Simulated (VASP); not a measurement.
# CsAs2 (P-4m2) in VASP: single point with PBE

Aim: the single point of CsAs2 with PBE.

Program: VASP 6.6.1. These are calculated values, not measurements. Logs are shortened: lines on timing, memory, paths and dates and some standing lists are left out, and cuts for length are marked.

### Step 1. The cell of the first run

It takes space group P-4m2 (No. 115, tetragonal). The conventional cell has a = 4.530 Å, b = 4.530 Å, c = 4.580 Å, α = 90.00°, β = 90.00°, γ = 90.00°. Within 3.4 Å of Cs (site symmetry -4m2) lie 4 As at 2.56 Å. Within 3.4 Å of As (site symmetry 2mm) lie 2 Cs at 2.56 Å.

The cell was generated, and may not be a known phase.

### Step 2. Single point, PBE

Contents of INCAR:

```
SYSTEM = CsAs2
ALGO     = Normal         ! electronic algorithm
EDIFF    = 1E-7           ! SCF threshold, eV
ENCUT    = 520            ! plane-wave cutoff, eV
GGA      = PE             ! functional
ISIF     = 2              ! what is computed and relaxed
ISMEAR   = 0              ! smearing method
LASPH    = .TRUE.         ! aspherical terms in the spheres
LCHARG   = .FALSE.        ! write CHGCAR
LREAL    = .FALSE.        ! projectors in reciprocal space
LWAVE    = .FALSE.        ! write WAVECAR
NBANDS   = 16             ! bands
NELM     = 100            ! most SCF steps
PREC     = Accurate       ! precision mode
SIGMA    = 0.1            ! smearing width, eV
```

Contents of KPOINTS:

```
k-points
0
G
  4 4 4
  0 0 0
```

Contents of POSCAR:

```
CsAs2
1.0
    4.5297869100      0.0000000000      0.0000000000
    0.0000000000      4.5297869100      0.0000000000
    0.0000000000      0.0000000000      4.5803926800
Cs As
1 2
Direct
    0.0000000000      0.0000000000      0.0000000000
    0.5000000000      0.0000000000      0.7413226400
    0.0000000000      0.5000000000      0.2586773600
```

Potentials or basis: VASP PAW PBE potentials, release 64 (Cs_sv, As).

Started as:

```sh
$ cat potpaw_PBE.64/Cs_sv/POTCAR potpaw_PBE.64/As/POTCAR > POTCAR
$ mpirun -np 1 vasp_std > vasp.out
```

OUTCAR:

```text
SYSTEM = CsAs2
   EDIFF = 1E-7
   ENCUT = 520
   GGA = PE
   ISIF = 2
   ISMEAR = 0
   LASPH = .TRUE.
   LREAL = .FALSE.
   NELM = 100
   PREC = Accurate

 ion  position               nearest neighbor table
   1  0.000  0.000  0.000-   2 2.56   3 2.56   3 2.56   2 2.56
   2  0.500  0.000  0.741-   1 2.56   1 2.56
   3  0.000  0.500  0.259-   1 2.56   1 2.56

  LATTYP: Found a simple tetragonal cell.
 ALAT       =     4.5297869100
 C/A-ratio  =     1.0111717772

  Lattice vectors:

 A1 = (   4.5297869100,   0.0000000000,   0.0000000000)
 A2 = (   0.0000000000,   4.5297869100,   0.0000000000)
 A3 = (   0.0000000000,   0.0000000000,   4.5803926800)

Analysis of symmetry for initial positions (statically):
=====================================================================
 Subroutine PRICEL returns:
 Original cell was already a primitive cell.

 Routine SETGRP: Setting up the symmetry group for a
 simple tetragonal supercell.

 Subroutine GETGRP returns: Found  8 space group operations
 (whereof  8 operations were pure point group operations)
 out of a pool of 16 trial point group operations.

The static configuration has the point symmetry D_2d.

Analysis of symmetry for dynamics (positions and initial velocities):
=====================================================================
 Subroutine PRICEL returns:
 Original cell was already a primitive cell.

 Routine SETGRP: Setting up the symmetry group for a
 simple tetragonal supercell.

 Subroutine GETGRP returns: Found  8 space group operations
 (whereof  8 operations were pure point group operations)
 out of a pool of 16 trial point group operations.

The dynamic configuration has the point symmetry D_2d.

 Subroutine INISYM returns: Found  8 space group operations
 (whereof  8 operations are pure point group operations),
 and found     1 'primitive' translations

----------------------------------------------------------------------------------------

                                     Primitive cell

  volume of cell :      93.9849

  direct lattice vectors                    reciprocal lattice vectors
     4.529786910  0.000000000  0.000000000     0.220760936  0.000000000  0.000000000
     0.000000000  4.529786910  0.000000000     0.000000000  0.220760936  0.000000000
     0.000000000  0.000000000  4.580392680     0.000000000  0.000000000  0.218321893

  length of vectors
     4.529786910  4.529786910  4.580392680     0.220760936  0.220760936  0.218321893

  position of ions in fractional coordinates (direct lattice)
     0.000000000  0.000000000  0.000000000
     0.500000000  0.000000000  0.741322640
     0.000000000  0.500000000  0.258677360

  ion indices of the primitive-cell ions
   primitive index   ion index
                 1           1
                 2           2
                 3           3

----------------------------------------------------------------------------------------

 KPOINTS: k-points

Automatic generation of k-mesh.
 Grid dimensions read from file:
 generate k-points for:    4    4    4

 Generating k-lattice:

  Cartesian coordinates                     Fractional coordinates (reciprocal lattice)
     0.055190234  0.000000000  0.000000000     0.250000000  0.000000000  0.000000000
     0.000000000  0.055190234  0.000000000     0.000000000  0.250000000  0.000000000
     0.000000000  0.000000000  0.054580473     0.000000000  0.000000000  0.250000000

  Length of vectors
     0.055190234  0.055190234  0.054580473

  Shift w.r.t. Gamma in fractional coordinates (k-lattice)
     0.000000000  0.000000000  0.000000000

 Subroutine IBZKPT returns following result:
 ===========================================

 Found     18 irreducible k-points:

 Following reciprocal coordinates:
            Coordinates               Weight
  0.000000  0.000000  0.000000      1.000000
  0.250000  0.000000  0.000000      4.000000
  0.500000  0.000000  0.000000      2.000000
  0.250000  0.250000  0.000000      4.000000
  0.500000  0.250000  0.000000      4.000000
  0.500000  0.500000  0.000000      1.000000
[... 10 lines left out ...]
  0.500000  0.250000  0.500000      4.000000
  0.500000  0.500000  0.500000      1.000000
   k-points           NKPTS =     18   k-points in BZ     NKDIM =     18   number of bands    NBANDS=     16
   number of dos      NEDOS =    301   number of ions     NIONS =      3
   total plane-waves  NPLWV =  46656
   dimension x,y,z NGX =    36 NGY =   36 NGZ =   36
   dimension x,y,z NGXF=    72 NGYF=   72 NGZF=   72
   ions per type =               1   2
   NGX,Y,Z   is equivalent  to a cutoff of  13.21, 13.21, 13.07 a.u.
   NGXF,Y,Z  is equivalent  to a cutoff of  26.42, 26.42, 26.13 a.u.
 SYSTEM =  CsAs2
   PREC   = accura    normal or accurate (medium, high low for compatibility)
   ISTART =      0    job   : 0-new  1-cont  2-samecut
   ICHARG =      2    charge: 1-file 2-atom 10-const
   ISPIN  =      1    spin polarized calculation?
   LNONCOLLINEAR =      F non collinear calculations
   LSORBIT =      F    spin-orbit coupling
   LASPH  =      T    aspherical Exc in radial PAW
   ENCUT  =  520.0 eV  38.22 Ry    6.18 a.u.   8.42  8.42  8.52*2*pi/ulx,y,z
   NELM   =    100;   NELMIN=  2; NELMDL= -5     # of ELM steps
   EDIFF  = 0.1E-06   stopping-criterion for ELM
   LREAL  =      F    real-space projection
   EDIFFG = 0.1E-05   stopping-criterion for IOM
   NSW    =      0    number of steps for IOM
   IBRION =     -1    ionic relax: 0-MD 1-quasi-New 2-CG
   NFREE  =      0    steps in history (QN), initial steepest desc. (CG)
   ISIF   =      2    stress and relaxation
   ISYM   =      2    0-nonsym 1-usesym 2-fastsym
   POTIM  = 0.5000    time-step for ionic-motion
   TEBEG  =    0.0;   TEEND  =   0.0 temperature during run
   PSTRESS=    0.0 pullay stress
   NELECT =      19.0000    total number of electrons
   NUPDOWN=      -1.0000    fix difference up-down
   EMIN   =  10.00;   EMAX   =-10.00  energy-range for DOS
   EFERMI =   0.00;   METHOD = LEGACY
   ISMEAR =     0;   SIGMA  =   0.10  broadening in eV -4-tet -1-fermi 0-gaus
   EFERMI_NEDOS =   21; number of points for ismear=-14 and -15
   IALGO  =     38    algorithm
   IMIX   =      4    mixing-type and parameters
     AMIX     =   0.40;   BMIX     =  1.00
     AMIX_MAG =   1.60;   BMIX_MAG =  1.00
  volume/ion in A,a.u.               =      31.33       211.41
  Fermi-wavevector in a.u.,A,eV,Ry     =   0.960815  1.815678 12.560439  0.923166
  Thomas-Fermi vector in A             =   2.090133
   LORBIT       =      0    0 simple, 1 ext, 2 COOP (PROOUT), +10 PAW based schemes
   GGA     = PE    functional components
   LHFCALC =     F    Hartree Fock is set to
   AEXX    =    0.0000 exact exchange contribution
   IVDW    =     0    specifies the selected vdW correction
   LEPSILON=     F    determine dielectric tensor
   LRPA    =     F    only Hartree local field effects (RPA)
 non-spin polarized calculation
 Gauss-broadening in eV      SIGMA  =   0.10
  energy-cutoff  :      520.00
  volume of cell :       93.98
 maximum number of plane-waves:      2550
 NGX is ok and might be reduce to    36

 number of electron      19.0000001 magnetization

 Free energy of the ion-electron system (eV)
  ---------------------------------------------------
  ext. energy  EPLUGINS =         0.00000000
  ---------------------------------------------------
  free energy    TOTEN  =        -2.82011103 eV

  energy without entropy =       -2.80732046  energy(sigma->0) =       -2.81371575

 E-fermi :   2.3146     XC(G=0):  -8.8140

 val. band max:        2.2992577771   @ k =   0.5000   0.5000   0.2500
 cond. band min:       2.3242539999   @ k =   0.0000   0.0000   0.0000
 fundamental gap:      0.0249962228
 Fermi energy:         2.3145574182

 k-point     1 :       0.0000    0.0000    0.0000
  band No.  band energies     occupation
      1     -20.2746      2.00000
      2      -9.1014      2.00000
      3      -7.8258      2.00000
      4      -7.8258      2.00000
      5      -7.4900      2.00000
      6      -4.7707      2.00000
[... 8 lines left out ...]
     15       7.2280      0.00000
     16       8.1093      0.00000

 k-point     2 :       0.2500    0.0000    0.0000
  band No.  band energies     occupation
      1     -20.2302      2.00000
      2      -9.7451      2.00000
      3      -8.5600      2.00000
      4      -7.7845      2.00000
      5      -6.1938      2.00000
      6      -4.3547      2.00000
[... 8 lines left out ...]
     15       7.6537      0.00000
     16       8.6982      0.00000

 k-point     3 :       0.5000    0.0000    0.0000
  band No.  band energies     occupation
      1     -20.1846      2.00000
      2     -10.3340      2.00000
      3      -8.5821      2.00000
      4      -7.7422      2.00000
      5      -5.7199      2.00000
      6      -3.9602      2.00000
[... 8 lines left out ...]
     15       8.3266      0.00000
     16       8.8046      0.00000

 k-point     4 :       0.2500    0.2500    0.0000
  band No.  band energies     occupation
      1     -20.1858      2.00000
      2      -9.7773      2.00000
      3      -9.5553      2.00000
      4      -7.5193      2.00000
      5      -5.2347      2.00000
      6      -4.1589      2.00000
[... 8 lines left out ...]
     15       8.5793      0.00000
     16       9.3239      0.00000
[... 210 lines left out ...]
 k-point    16 :       0.2500    0.2500    0.5000
  band No.  band energies     occupation
      1     -20.1542      2.00000
      2      -9.8862      2.00000
      3      -9.3583      2.00000
      4      -7.9028      2.00000
      5      -5.0756      2.00000
      6      -4.3883      2.00000
[... 8 lines left out ...]
     15       9.3834      0.00000
     16       9.7041      0.00000

 k-point    17 :       0.5000    0.2500    0.5000
  band No.  band energies     occupation
      1     -20.1105      2.00000
      2     -10.1392      2.00000
      3      -9.5992      2.00000
      4      -7.8476      2.00000
      5      -4.6368      2.00000
      6      -4.5765      2.00000
[... 8 lines left out ...]
     15       9.1413      0.00000
     16       9.7134      0.00000

 k-point    18 :       0.5000    0.5000    0.5000
  band No.  band energies     occupation
      1     -20.0667      2.00000
      2     -10.1029      2.00000
      3     -10.1029      2.00000
      4      -7.7855      2.00000
      5      -4.4559      2.00000
      6      -4.4559      2.00000
[... 8 lines left out ...]
     15       8.0846      0.00000
     16       9.1824      0.00000

------------------------ aborting loop because EDIFF is reached ----------------------------------------

  FORCE on cell =-STRESS in cart. coord.  units (eV):
  Direction    XX          YY          ZZ          XY          YZ          ZX
  --------------------------------------------------------------------------------------
  -------------------------------------------------------------------------------------
  Total       10.6458817     10.6458817      5.1175672      0.0000000      0.0000000     -0.0000000
  in kB      181.4821698    181.4821698     87.2400455      0.0000000      0.0000000     -0.0000000
  external PRESSURE =     150.0681284 kB  Pullay stress =       0.0000000 kB

 VOLUME and BASIS-vectors are now :
 -----------------------------------------------------------------------------
  energy-cutoff  :      520.00
  volume of cell :       93.98
      direct lattice vectors                 reciprocal lattice vectors
     4.529786910  0.000000000  0.000000000     0.220760936  0.000000000  0.000000000
     0.000000000  4.529786910  0.000000000     0.000000000  0.220760936  0.000000000
     0.000000000  0.000000000  4.580392680     0.000000000  0.000000000  0.218321893

 POSITION                                       TOTAL-FORCE (eV/Angst)
 -----------------------------------------------------------------------------------
      0.00000      0.00000      0.00000         0.000000     -0.000000      0.000000
      2.26489      0.00000      3.39555        -0.000000     -0.000000     -3.379865
      0.00000      2.26489      1.18484         0.000000      0.000000      3.379865
 -----------------------------------------------------------------------------------
    total drift:                                0.000000      0.000000      0.000000

  FREE ENERGIE OF THE ION-ELECTRON SYSTEM (eV)
  ---------------------------------------------------
  free  energy   TOTEN  =        -2.8201110265 eV

  energy  without entropy=       -2.8073204644  energy(sigma->0) =       -2.81371575
```

Wall time 12 s (1 thread of Intel Xeon 6975P-C (Granite Rapids), shared host); peak memory 0.21 GiB.

What came out:

| Item | Value |
| --- | --- |
| Free energy | -2.8201 eV |
| Pressure | 15.0 GPa |
| Largest force | 3.380 eV/Å |
| Band gap on the k mesh | zero (an odd number of electrons rules out a gap without spin polarisation) |

Forces in eV/Å, atoms in the order of the input:
```
Cs   0.000  0.000  0.000
As   0.000  0.000 -3.380
As   0.000  0.000  3.380
```

Caveat: the stress differs along the axes, from 9 to 18 GPa; spin-orbit coupling is left out, which moves the levels of the heavy elements; an odd number of electrons without spin polarisation forces a metal; a magnetic or distorted state may lie lower.

The gap in the log of VASP goes by the Fermi energy; the results here count the filled bands.